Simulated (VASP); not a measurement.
# TaN (I4/mmm) in VASP: a series of runs, part 2 of 2

VASP 6.6.1. The steps go on from the part before.

## 3. Single point, PBE (zz strain of +1 %)

INCAR

```
SYSTEM = TaN
PREC = Accurate
ENCUT = 600
EDIFF = 1E-6
ISMEAR = -1
SIGMA = 0.02
LREAL = .False.
LASPH = .True.
NELM = 120
ALGO = Normal
ISIF = 2
LWAVE = .False.
LCHARG = .False.
GGA = PE
NBANDS = 15
GGA_COMPAT = .False.
```

KPOINTS

```
Automatic mesh
0
Gamma
  9 9 9
  0 0 0
```

POSCAR

```
TaN
1.0
    0.0000000000      2.1790000000      2.2007900000
    2.1790000000      0.0000000000      2.2007900000
    2.1790000000      2.1790000000      0.0000000000
Ta N
1 1
Direct
    0.5000000000      0.5000000000      0.5000000000
    0.0000000000      0.0000000000      0.0000000000
```

Potentials or basis: VASP PAW PBE potentials, release 64 (Ta_pv, N).

The run is started by

```
$ cat potpaw_PBE.64/Ta_pv/POTCAR potpaw_PBE.64/N/POTCAR > POTCAR
$ mpirun -np 1 vasp_std > vasp.out
```

OUTCAR:

```text
SYSTEM = TaN
   PREC = Accurate
   ENCUT = 600
   EDIFF = 1E-6
   ISMEAR = -1
   LREAL = .False.
   LASPH = .True.
   NELM = 120
   ISIF = 2
   GGA = PE

 ion  position               nearest neighbor table
   1  0.500  0.500  0.500-   2 2.18   2 2.18   2 2.18   2 2.18   2 2.20   2 2.20
   2  0.000  0.000  0.000-   1 2.18   1 2.18   1 2.18   1 2.18   1 2.20   1 2.20

  LATTYP: Found a body centered tetragonal cell.
 ALAT       =     3.0815713524
 C/A-ratio  =     1.4283556980

  Lattice vectors:

 A1 = (  -2.1790000000,   0.0000000000,   2.2007900000)
 A2 = (   2.1790000000,   0.0000000000,   2.2007900000)
 A3 = (   0.0000000000,   2.1790000000,  -2.2007900000)

Analysis of symmetry for initial positions (statically):
=====================================================================
 Subroutine PRICEL returns:
 Original cell was already a primitive cell.

 Routine SETGRP: Setting up the symmetry group for a
 body centered tetragonal supercell.

 Subroutine GETGRP returns: Found 16 space group operations
 (whereof 16 operations were pure point group operations)
 out of a pool of 16 trial point group operations.

The static configuration has the point symmetry D_4h.

Analysis of symmetry for dynamics (positions and initial velocities):
=====================================================================
 Subroutine PRICEL returns:
 Original cell was already a primitive cell.

 Routine SETGRP: Setting up the symmetry group for a
 body centered tetragonal supercell.

 Subroutine GETGRP returns: Found 16 space group operations
 (whereof 16 operations were pure point group operations)
 out of a pool of 16 trial point group operations.

The dynamic configuration has the point symmetry D_4h.

 Subroutine INISYM returns: Found 16 space group operations
 (whereof 16 operations are pure point group operations),
 and found     1 'primitive' translations

[... 123 lines left out ...]
   LEPSILON=     F    determine dielectric tensor
   LRPA    =     F    only Hartree local field effects (RPA)
 non-spin polarized calculation
  energy-cutoff  :      600.00
  volume of cell :       20.90
 maximum number of plane-waves:       717
 NGX is ok and might be reduce to    28

 number of electron      16.0000000 magnetization

 Free energy of the ion-electron system (eV)
  ---------------------------------------------------
  ext. energy  EPLUGINS =         0.00000000
  ---------------------------------------------------
  free energy    TOTEN  =       -21.80289244 eV

  energy without entropy =      -21.80162926  energy(sigma->0) =      -21.80226085

 E-fermi :   9.6388     XC(G=0): -13.5347

 val. band max:        9.5826577107   @ k =  -0.4444   0.2222   0.1111
 cond. band min:       9.6487702536   @ k =  -0.2222   0.0000   0.2222
 fundamental gap:      0.0661125429
 Fermi energy:         9.6387966205

 k-point     1 :       0.0000    0.0000    0.0000
  band No.  band energies     occupation
      1     -26.0121      2.00000
      2     -26.0001      2.00000
      3     -26.0001      2.00000
      4      -9.2652      2.00000
      5       5.8353      2.00000
      6       5.8818      2.00000
      7       5.8818      2.00000
      8       7.5102      2.00000
      9       7.6289      2.00000
     10       7.6289      2.00000
     11       9.7150      0.04336
     12       9.8828      0.00001
     13      11.4371      0.00000
     14      19.1564      0.00000
[... 401 lines left out ...]
      2     -26.2837      2.00000
      3     -26.2837      2.00000
      4      -7.9743      2.00000
      5       2.7495      2.00000
      6       4.2418      2.00000
      7       5.0605      2.00000
      8       5.0605      2.00000
      9      11.8375      0.00000
     10      13.3193      0.00000
     11      13.3193      0.00000
     12      14.3180      0.00000
     13      17.0339      0.00000
     14      19.0647      0.00000
     15      22.1492      0.00000

 [... further k-points ...]

------------------------ aborting loop because EDIFF is reached ----------------------------------------

  FORCE on cell =-STRESS in cart. coord.  units (eV):
  Direction    XX          YY          ZZ          XY          YZ          ZX
  --------------------------------------------------------------------------------------
  -------------------------------------------------------------------------------------
  Total        1.8543556      1.8543556      0.8081596      0.0000000      0.0000000      0.0000000
  in kB      142.1610242    142.1610242     61.9561831      0.0000000      0.0000000      0.0000000
  external PRESSURE =     115.4260772 kB  Pullay stress =       0.0000000 kB

 VOLUME and BASIS-vectors are now :
 -----------------------------------------------------------------------------
  energy-cutoff  :      600.00
  volume of cell :       20.90
      direct lattice vectors                 reciprocal lattice vectors
     0.000000000  2.179000000  2.200790000    -0.229463056  0.229463056  0.227191145
     2.179000000  0.000000000  2.200790000     0.229463056 -0.229463056  0.227191145
     2.179000000  2.179000000  0.000000000     0.229463056  0.229463056 -0.227191145

 POSITION                                       TOTAL-FORCE (eV/Angst)
 -----------------------------------------------------------------------------------
      2.17900      2.17900      2.20079         0.000000      0.000000      0.000000
      0.00000      0.00000      0.00000        -0.000000     -0.000000      0.000000
 -----------------------------------------------------------------------------------
    total drift:                                0.000000      0.000000      0.000000

  FREE ENERGIE OF THE ION-ELECTRON SYSTEM (eV)
  ---------------------------------------------------
  free  energy   TOTEN  =       -21.8028924435 eV

  energy  without entropy=      -21.8016292580  energy(sigma->0) =      -21.80226085
```

OSZICAR:

```text
N       E                     dE             d eps       ncg     rms          rms(c)
DAV:   1     0.986425395223E+02    0.98643E+02   -0.96583E+03  2250   0.126E+03
DAV:   2    -0.217180822974E+02   -0.12036E+03   -0.11334E+03  2747   0.334E+02
DAV:   3    -0.248126805608E+02   -0.30946E+01   -0.30486E+01  2565   0.501E+01
DAV:   4    -0.248269479342E+02   -0.14267E-01   -0.14259E-01  2880   0.344E+00
DAV:   5    -0.248270505359E+02   -0.10260E-03   -0.10260E-03  2607   0.259E-01    0.250E+01
DAV:   6    -0.218706707495E+02    0.29564E+01   -0.53497E+00  2843   0.273E+01    0.103E+01
DAV:   7    -0.218360905897E+02    0.34580E-01   -0.68847E-01  2467   0.641E+00    0.719E+00
DAV:   8    -0.218126913048E+02    0.23399E-01   -0.15422E-01  2684   0.336E+00    0.193E+00
DAV:   9    -0.218029731205E+02    0.97182E-02   -0.25773E-02  2614   0.139E+00    0.368E-01
DAV:  10    -0.218029627274E+02    0.10393E-04   -0.22253E-03  2565   0.475E-01    0.842E-02
DAV:  11    -0.218028935410E+02    0.69186E-04   -0.12716E-04  2586   0.137E-01    0.248E-02
DAV:  12    -0.218028929160E+02    0.62499E-06   -0.10962E-05  2621   0.317E-02    0.366E-03
DAV:  13    -0.218028924435E+02    0.47256E-06   -0.31617E-07  1492   0.470E-03
   1 F= -.21802892E+02 E0= -.21802261E+02  d E =-.126319E-02
```

stdout:

```text
POSCAR found type information on POSCAR TaN
 POSCAR found :  2 types and       2 ions
 scaLAPACK will be used
 LDA part: xc-table for (Slater+PW92), standard interpolation
 POSCAR, INCAR and KPOINTS ok, starting setup
 FFT: planning ... GRIDC
 FFT: planning ... GRID_SOFT
 FFT: planning ... GRID
 WAVECAR not read
 entering main loop
```

It took 82 s on 1 thread of Intel Xeon 8259CL, shared host; peak memory 0.15 GiB.

What came out:

- Free energy: -21.8029 eV
- Pressure: 11.5 GPa
- Band gap on the k mesh: zero (bands 8 and 9 overlap by 3.70 eV)

Caveat: the cell differs from its parent crystal (zz strain of +1 %); the stress differs along the axes, from 6 to 14 GPa; spin-orbit coupling is left out, which moves the levels of the heavy elements.

The gap in the log of VASP goes by the Fermi energy; the results here count the filled bands.